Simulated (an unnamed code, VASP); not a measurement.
**Two plane-wave programs on BiTe**

```
CELL_PARAMETERS angstrom
5.29909 0.00000 0.00000
-2.64954 4.58915 0.00000
0.00000 0.00000 6.85378
ATOMIC_POSITIONS crystal
Bi 0.33333 0.66667 0.25000
Bi 0.66667 0.33333 0.75000
Te 0.33333 0.66667 0.75000
Te 0.66667 0.33333 0.25000
```

Alike in both runs: functional r2SCAN; k mesh 6 × 6 × 2; occupations gaussian, width 0.1 eV; no spin polarisation.

The unnamed code relaxed the structure, and its values are those at the end. VASP's run is a single point on that final structure, the one shown.

|  | VASP | unnamed code |
| --- | --- | --- |
| version | VASP 6.6.1 | unnamed code |
| potentials or method | VASP PAW PBE potentials, release 64 (Bi_d, Te) | scalar-relativistic, plane waves, PAW |
| plane-wave cutoff (eV) | 520 | 500 |
| valence electrons in the cell | 42 | 62 |

|  | VASP | unnamed code | unnamed code less VASP |
| --- | --- | --- | --- |
| gap on the k mesh at the Fermi level (eV) | none | none | - |
| pressure (GPa) | 0.1 | 0.2 | +0.02 |

VASP's potentials were made for PBE, not for r2SCAN. A gap of «none» marks a metal or a gap that the smearing closes. With one functional, cell and mesh, what is left measures potentials, basis and numerics. VASP's potentials hold 42 valence electrons a cell and the unnamed code's 62, so a difference there can come from the potentials and not from the codes.

The k mesh is coarse, so the values compare programs but aren't converged. Spin-orbit coupling is off throughout.

Run times:

- unnamed code: 225 s of wall time on 1 thread of an Arm Neoverse V2, started by `dft run input.yaml --threads 1 --pin off --max-ram 3072MiB --backend cpu --events-out ev --progress --plain --runs-dir out`.

Each run was timed once on a host shared with other jobs, which can slow it. The unnamed code's time covers its whole relaxation, of 19 steps. The unnamed code was a development build. These times show the scale of the cost.
